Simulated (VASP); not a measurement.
# SiO2 (P4_2/mnm) in VASP: a series of runs

SiO2 is run at these levels: LDA; tasks: single point.

Program: VASP 6.6.1. These are calculated values, not measurements. Logs are shortened: lines on timing, memory, paths and dates and some standing lists are left out, and cuts for length are marked.

## 1. The cell of the first run

The structure is tetragonal, space group P4_2/mnm (No. 136). The conventional cell has a = 4.105 Å, b = 4.105 Å, c = 2.725 Å, α = 90.00°, β = 90.00°, γ = 90.00°. Si (site symmetry mmm) has 6 O at 1.77 Å within 2.4 Å. O (site symmetry m2m) has 3 Si at 1.77 Å and 1 O at 2.26 Å within 2.4 Å.

## 2. Single point, LDA

File INCAR:

```
PREC     = Accurate       # precision mode
ENCUT    = 1340           # plane-wave cutoff, eV
EDIFF    = 1E-6           # SCF threshold, eV
ISMEAR   = 0              # smearing method
SIGMA    = 0.05           # smearing width, eV
LREAL    = F              # projectors in reciprocal space
LASPH    = T              # aspherical terms in the spheres
NELM     = 120            # most SCF steps
ALGO     = Normal         # electronic algorithm
ISIF     = 2              # what is computed and relaxed
LWAVE    = F              # write WAVECAR
LCHARG   = F              # write CHGCAR
GGA      = CA             # functional
NBANDS   = 25             # bands
GGA_COMPAT= F
```

File KPOINTS:

```
regular mesh
0
Gamma
  6 6 8
```

File POSCAR:

```
SiO2
1.0
    4.1053000000      0.0000000000      0.0000000000
    0.0000000000      4.1053000000      0.0000000000
    0.0000000000      0.0000000000      2.7252000000
Si O
2 4
Direct
    0.5000000000      0.5000000000      0.5000000000
    0.0000000000      0.0000000000      0.0000000000
    0.6944252994      0.6944252994      0.0000000000
    0.1944252994      0.8055747006      0.5000000000
    0.3055747006      0.3055747006      0.0000000000
    0.8055747006      0.1944252994      0.5000000000
```

Potentials or basis: VASP PAW LDA potentials, release 64 (Si, O_h).

Run with:

```
$ cat potpaw_LDA.64/Si/POTCAR potpaw_LDA.64/O_h/POTCAR > POTCAR
$ mpirun -np 1 vasp_std > vasp.out
```

OUTCAR:

```text
PREC = Accurate
   ENCUT = 1340
   EDIFF = 1E-6
   ISMEAR = 0
   LREAL = F
   LASPH = T
   NELM = 120
   ISIF = 2
   GGA = CA

 ion  position               nearest neighbor table
   1  0.500  0.500  0.500-   3 1.77   5 1.77   3 1.77   5 1.77   4 1.77   6 1.77
   2  0.000  0.000  0.000-   4 1.77   6 1.77   4 1.77   6 1.77   5 1.77   3 1.77
   3  0.694  0.694  0.000-   1 1.77   1 1.77   2 1.77
   4  0.194  0.806  0.500-   2 1.77   2 1.77   1 1.77
   5  0.306  0.306  0.000-   1 1.77   1 1.77   2 1.77
   6  0.806  0.194  0.500-   2 1.77   2 1.77   1 1.77

  LATTYP: Found a simple tetragonal cell.
 ALAT       =     4.1053000000
 C/A-ratio  =     0.6638248118

  Lattice vectors:

 A1 = (   4.1053000000,   0.0000000000,   0.0000000000)
 A2 = (   0.0000000000,   4.1053000000,   0.0000000000)
 A3 = (   0.0000000000,   0.0000000000,   2.7252000000)

Analysis of symmetry for initial positions (statically):
=====================================================================
 Subroutine PRICEL returns:
 Original cell was already a primitive cell.

 Routine SETGRP: Setting up the symmetry group for a
 simple tetragonal supercell.

 Subroutine GETGRP returns: Found 16 space group operations
 (whereof  8 operations were pure point group operations)
 out of a pool of 16 trial point group operations.

The static configuration has the point symmetry D_2h.
 The point group associated with its full space group is D_4h.

Analysis of symmetry for dynamics (positions and initial velocities):
=====================================================================
 Subroutine PRICEL returns:
 Original cell was already a primitive cell.

 Routine SETGRP: Setting up the symmetry group for a
 simple tetragonal supercell.

 Subroutine GETGRP returns: Found 16 space group operations
 (whereof  8 operations were pure point group operations)
 out of a pool of 16 trial point group operations.

The dynamic configuration has the point symmetry D_2h.
 The point group associated with its full space group is D_4h.

 Subroutine INISYM returns: Found 16 space group operations
 (whereof  8 operations are pure point group operations),
 and found     1 'primitive' translations

----------------------------------------------------------------------------------------

                                     Primitive cell

  volume of cell :      45.9291

  direct lattice vectors                    reciprocal lattice vectors
     4.105300000  0.000000000  0.000000000     0.243587558  0.000000000  0.000000000
     0.000000000  4.105300000  0.000000000     0.000000000  0.243587558  0.000000000
     0.000000000  0.000000000  2.725200000     0.000000000  0.000000000  0.366945545

  length of vectors
     4.105300000  4.105300000  2.725200000     0.243587558  0.243587558  0.366945545

  position of ions in fractional coordinates (direct lattice)
     0.500000000  0.500000000  0.500000000
     0.000000000  0.000000000  0.000000000
     0.694425299  0.694425299  0.000000000
     0.194425299  0.805574701  0.500000000
     0.305574701  0.305574701  0.000000000
     0.805574701  0.194425299  0.500000000

  ion indices of the primitive-cell ions
   primitive index   ion index
                 1           1
                 2           2
                 3           3
                 4           4
                 5           5
                 6           6

----------------------------------------------------------------------------------------

 KPOINTS: regular mesh

Automatic generation of k-mesh.
 Grid dimensions read from file:
 generate k-points for:    6    6    8

 Generating k-lattice:

  Cartesian coordinates                     Fractional coordinates (reciprocal lattice)
     0.040597926  0.000000000  0.000000000     0.166666667  0.000000000  0.000000000
     0.000000000  0.040597926  0.000000000     0.000000000  0.166666667  0.000000000
     0.000000000  0.000000000  0.045868193     0.000000000  0.000000000  0.125000000

  Length of vectors
     0.040597926  0.040597926  0.045868193

  Shift w.r.t. Gamma in fractional coordinates (k-lattice)
     0.000000000  0.000000000  0.000000000

 Subroutine IBZKPT returns following result:
 ===========================================

 Found     50 irreducible k-points:

 Following reciprocal coordinates:
            Coordinates               Weight
  0.000000  0.000000  0.000000      1.000000
  0.166667  0.000000  0.000000      4.000000
  0.333333  0.000000  0.000000      4.000000
  0.500000  0.000000  0.000000      2.000000
  0.166667  0.166667  0.000000      4.000000
  0.333333  0.166667  0.000000      8.000000
[... 16 lines left out ...]
  0.333333  0.000000  0.250000      8.000000
  0.500000  0.000000  0.250000      4.000000
 [... further k-points ...]
   k-points           NKPTS =     50   k-points in BZ     NKDIM =     50   number of bands    NBANDS=     25
   number of dos      NEDOS =    301   number of ions     NIONS =      6
   total plane-waves  NPLWV =  90000
   dimension x,y,z NGX =    50 NGY =   50 NGZ =   36
   dimension x,y,z NGXF=   100 NGYF=  100 NGZF=   72
   ions per type =               2   4
   NGX,Y,Z   is equivalent  to a cutoff of  20.25, 20.25, 21.96 a.u.
   NGXF,Y,Z  is equivalent  to a cutoff of  40.50, 40.50, 43.92 a.u.
 SYSTEM =  unknown system
   PREC   = accura    normal or accurate (medium, high low for compatibility)
   ISTART =      0    job   : 0-new  1-cont  2-samecut
   ICHARG =      2    charge: 1-file 2-atom 10-const
   ISPIN  =      1    spin polarized calculation?
   LNONCOLLINEAR =      F non collinear calculations
   LSORBIT =      F    spin-orbit coupling
   LASPH  =      T    aspherical Exc in radial PAW
   ENCUT  = 1340.0 eV  98.49 Ry    9.92 a.u.  12.25 12.25  8.13*2*pi/ulx,y,z
   NELM   =    120;   NELMIN=  2; NELMDL= -5     # of ELM steps
   EDIFF  = 0.1E-05   stopping-criterion for ELM
   LREAL  =      F    real-space projection
   EDIFFG = 0.1E-04   stopping-criterion for IOM
   NSW    =      0    number of steps for IOM
   IBRION =     -1    ionic relax: 0-MD 1-quasi-New 2-CG
   NFREE  =      0    steps in history (QN), initial steepest desc. (CG)
   ISIF   =      2    stress and relaxation
   ISYM   =      2    0-nonsym 1-usesym 2-fastsym
   POTIM  = 0.5000    time-step for ionic-motion
   TEBEG  =    0.0;   TEEND  =   0.0 temperature during run
   PSTRESS=    0.0 pullay stress
   NELECT =      32.0000    total number of electrons
   NUPDOWN=      -1.0000    fix difference up-down
   EMIN   =  10.00;   EMAX   =-10.00  energy-range for DOS
   EFERMI =   0.00;   METHOD = LEGACY
   ISMEAR =     0;   SIGMA  =   0.05  broadening in eV -4-tet -1-fermi 0-gaus
   EFERMI_NEDOS =   21; number of points for ismear=-14 and -15
   IALGO  =     38    algorithm
   IMIX   =      4    mixing-type and parameters
     AMIX     =   0.40;   BMIX     =  1.00
     AMIX_MAG =   1.60;   BMIX_MAG =  1.00
  volume/ion in A,a.u.               =       7.65        51.66
  Fermi-wavevector in a.u.,A,eV,Ry     =   1.451316  2.742590 28.658213  2.106319
  Thomas-Fermi vector in A             =   2.568828
   LORBIT       =      0    0 simple, 1 ext, 2 COOP (PROOUT), +10 PAW based schemes
   GGA     = CA    functional components
   LHFCALC =     F    Hartree Fock is set to
   AEXX    =    0.0000 exact exchange contribution
   IVDW    =     0    specifies the selected vdW correction
   LEPSILON=     F    determine dielectric tensor
   LRPA    =     F    only Hartree local field effects (RPA)
 non-spin polarized calculation
 Gauss-broadening in eV      SIGMA  =   0.05
  energy-cutoff  :     1340.00
  volume of cell :       45.93
 maximum number of plane-waves:      5152
 NGX is ok and might be reduce to    50

 number of electron      32.0000001 magnetization

 Free energy of the ion-electron system (eV)
  ---------------------------------------------------
  ext. energy  EPLUGINS =         0.00000000
  ---------------------------------------------------
  free energy    TOTEN  =       -51.98865469 eV

  energy without entropy =      -51.98865469  energy(sigma->0) =      -51.98865469

 E-fermi :   9.2484     XC(G=0): -12.8245

 val. band max:        8.9971422890   @ k =   0.0000   0.0000   0.0000
 cond. band min:      14.6949120726   @ k =   0.0000   0.0000   0.0000
 fundamental gap:      5.6977697835
 Fermi energy:         9.2483889381

 k-point     1 :       0.0000    0.0000    0.0000
  band No.  band energies     occupation
      1     -13.5103      2.00000
      2      -9.6133      2.00000
      3      -9.6133      2.00000
      4      -9.2758      2.00000
      5      -2.0131      2.00000
      6       2.5036      2.00000
[... 17 lines left out ...]
     24      23.6511      0.00000
     25      24.7035      0.00000

 k-point     2 :       0.1667    0.0000    0.0000
  band No.  band energies     occupation
      1     -13.3545      2.00000
      2     -10.3045      2.00000
      3      -9.5329      2.00000
      4      -8.9281      2.00000
      5      -1.7999      2.00000
      6       1.8307      2.00000
[... 17 lines left out ...]
     24      23.0007      0.00000
     25      24.5456      0.00000

 k-point     3 :       0.3333    0.0000    0.0000
  band No.  band energies     occupation
      1     -12.8984      2.00000
      2     -11.2694      2.00000
      3      -9.3158      2.00000
      4      -8.8493      2.00000
      5      -1.2264      2.00000
      6       0.6685      2.00000
[... 17 lines left out ...]
     24      22.9649      0.00000
     25      23.2270      0.00000

 k-point     4 :       0.5000    0.0000    0.0000
  band No.  band energies     occupation
      1     -12.1786      2.00000
      2     -12.1786      2.00000
      3      -9.0405      2.00000
      4      -9.0405      2.00000
      5      -0.3851      2.00000
      6      -0.3851      2.00000
[... 17 lines left out ...]
     24      21.8581      0.00000
     25      24.0260      0.00000

 k-point     5 :       0.1667    0.1667    0.0000
  band No.  band energies     occupation
      1     -13.2024      2.00000
      2     -10.4934      2.00000
      3      -9.7327      2.00000
      4      -8.8328      2.00000
      5      -1.5567      2.00000
      6       1.7006      2.00000
[... 17 lines left out ...]
     24      22.8268      0.00000
     25      24.3996      0.00000

 k-point     6 :       0.3333    0.1667    0.0000
  band No.  band energies     occupation
      1     -12.7588      2.00000
      2     -11.2262      2.00000
      3      -9.6076      2.00000
      4      -8.9443      2.00000
      5      -0.9277      2.00000
      6       0.8915      2.00000
[... 17 lines left out ...]
     24      22.7935      0.00000
     25      23.3859      0.00000
[... 393 lines left out ...]
 k-point    21 :       0.0000    0.0000    0.2500
  band No.  band energies     occupation
      1     -12.7199      2.00000
      2      -9.4178      2.00000
      3      -9.2622      2.00000
      4      -9.2622      2.00000
      5      -1.8422      2.00000
      6       1.9854      2.00000
[... 17 lines left out ...]
     24      23.0692      0.00000
     25      23.1263      0.00000

 k-point    22 :       0.1667    0.0000    0.2500
  band No.  band energies     occupation
      1     -12.5768      2.00000
      2      -9.9544      2.00000
      3      -9.2151      2.00000
      4      -8.9983      2.00000
      5      -1.5442      2.00000
      6       1.5021      2.00000
[... 17 lines left out ...]
     24      22.5971      0.00000
     25      22.9388      0.00000

 k-point    23 :       0.3333    0.0000    0.2500
  band No.  band energies     occupation
      1     -12.1611      2.00000
      2     -10.7340      2.00000
      3      -9.0960      2.00000
      4      -8.9050      2.00000
      5      -0.7782      2.00000
      6       1.0210      2.00000
[... 17 lines left out ...]
     24      21.5011      0.00000
     25      22.5684      0.00000

 k-point    24 :       0.5000    0.0000    0.2500
  band No.  band energies     occupation
      1     -11.5176      2.00000
      2     -11.5176      2.00000
      3      -8.9654      2.00000
      4      -8.9654      2.00000
      5       0.1855      2.00000
      6       0.1855      2.00000
[... 17 lines left out ...]
     24      21.4104      0.00000
     25      22.5144      0.00000

 [... further k-points ...]
[... 5 lines left out ...]
  --------------------------------------------------------------------------------------
  -------------------------------------------------------------------------------------
  Total        1.3710338      1.3710338     -3.2607579      0.0000000      0.0000000      0.0000000
  in kB       47.8267150     47.8267150   -113.7472633      0.0000000      0.0000000      0.0000000
  external PRESSURE =      -6.0312778 kB  Pullay stress =       0.0000000 kB

 VOLUME and BASIS-vectors are now :
 -----------------------------------------------------------------------------
  energy-cutoff  :     1340.00
  volume of cell :       45.93
      direct lattice vectors                 reciprocal lattice vectors
     4.105300000  0.000000000  0.000000000     0.243587558  0.000000000  0.000000000
     0.000000000  4.105300000  0.000000000     0.000000000  0.243587558  0.000000000
     0.000000000  0.000000000  2.725200000     0.000000000  0.000000000  0.366945545

 POSITION                                       TOTAL-FORCE (eV/Angst)
 -----------------------------------------------------------------------------------
      2.05265      2.05265      1.36260         0.000000      0.000000      0.000000
      0.00000      0.00000      0.00000         0.000000      0.000000      0.000000
      2.85082      2.85082      0.00000         0.142754      0.142754      0.000000
      0.79817      3.30713      1.36260         0.142754     -0.142754      0.000000
      1.25448      1.25448      0.00000        -0.142754     -0.142754     -0.000000
      3.30713      0.79817      1.36260        -0.142754      0.142754      0.000000
 -----------------------------------------------------------------------------------
    total drift:                                0.000000     -0.000000      0.000000

  FREE ENERGIE OF THE ION-ELECTRON SYSTEM (eV)
  ---------------------------------------------------
  free  energy   TOTEN  =       -51.9886546886 eV

  energy  without entropy=      -51.9886546886  energy(sigma->0) =      -51.98865469
```

Run time: 3.4 min. Hardware: 1 thread of Intel Xeon Platinum 8259CL at 2.50GHz (Skylake/Cascade Lake), shared host; peak memory 0.34 GiB.

Results:

| Quantity | Value |
| --- | --- |
| Free energy | -51.9887 eV |
| Pressure | -0.6 GPa |
| Largest force | 0.202 eV/Å |
| Band gap on the k mesh | 5.70 eV |

Forces on the atoms (eV/Å):
```
Si   0.000  0.000  0.000
Si   0.000  0.000  0.000
O    0.143  0.143  0.000
O    0.143 -0.143  0.000
O   -0.143 -0.143  0.000
O   -0.143  0.143  0.000
```

Caveat: the stress differs along the axes, from -11 to 5 GPa. A k mesh can miss the band edges.

## 3. Single point, LDA

This run uses another cell than the first one, of 7.28 Å³/atom.

File INCAR:

```
SYSTEM = SiO2
PREC = Accurate
ENCUT = 1340
EDIFF = 1E-6
ISMEAR = 0
SIGMA = 0.05
LREAL = .False.
LASPH = .True.
NELM = 120
ALGO = Normal
ISIF = 2
LWAVE = .False.
LCHARG = .False.
NBANDS = 25
GGA_COMPAT = .False.
```

File KPOINTS:

```
regular mesh
0
Gamma
  6 6 8
  0 0 0
```

POSCAR, as its differences from that of step 2:

```diff
@@ -2,5 +2,5 @@
 1.0
-    4.1053000000      0.0000000000      0.0000000000
-    0.0000000000      4.1053000000      0.0000000000
-    0.0000000000      0.0000000000      2.7252000000
+    4.2050000000      0.0000000000      0.0000000000
+    0.0000000000      4.2050000000      0.0000000000
+    0.0000000000      0.0000000000      2.4697000000
 Si O
```

Potentials or basis: VASP PAW LDA potentials, release 64 (Si, O_h).

Run with:

```
$ cat potpaw_LDA.64/Si/POTCAR potpaw_LDA.64/O_h/POTCAR > POTCAR
$ mpirun -np 1 vasp_std > vasp.out
```

Run time: 2.2 min. Hardware: 1 thread of Intel Xeon Platinum 8259CL at 2.50GHz (Skylake/Cascade Lake), shared host; peak memory 0.32 GiB.

It converged, with:

| Property | Result |
| --- | --- |
| Free energy | -51.4324 eV |
| Pressure | 26.0 GPa |
| Largest force | 0.056 eV/Å |
| Band gap on the k mesh | 6.94 eV |

Forces in eV/Å, atoms in the order of the input:
```
Si   0.000  0.000  0.000
Si   0.000  0.000  0.000
O    0.040  0.040  0.000
O    0.040 -0.040  0.000
O   -0.040 -0.040  0.000
O   -0.040  0.040  0.000
```

Stress tensor (GPa, compression positive):
```
 7.15  0.00  0.00
 0.00  7.15  0.00
 0.00  0.00 63.71
```

Levels at points of the mesh, in eV from the valence-band top:
```tsv
k point	band 13	band 14	band 15	band 16	band 17	band 18	band 19	band 20
(0.00, 0.00, 0.00)	-2.01	-1.00	-1.00	0.00	6.94	8.21	10.11	10.11
(0.50, 0.00, 0.00)	-2.29	-2.29	-1.22	-1.22	9.23	9.23	10.28	10.28
(0.50, 0.50, 0.00)	-2.77	-2.77	-2.63	-2.63	8.88	8.88	11.28	11.28
(0.00, 0.00, 0.50)	-3.11	-3.11	-2.89	-2.89	9.64	9.64	12.65	12.65
(0.50, 0.00, 0.50)	-2.55	-2.55	-1.88	-1.88	9.08	9.08	9.74	9.74
(0.50, 0.50, 0.50)	-2.03	-2.03	-1.66	-1.66	7.55	7.55	11.06	11.06
```

Caveat: the stress differs along the axes, from 7 to 64 GPa.
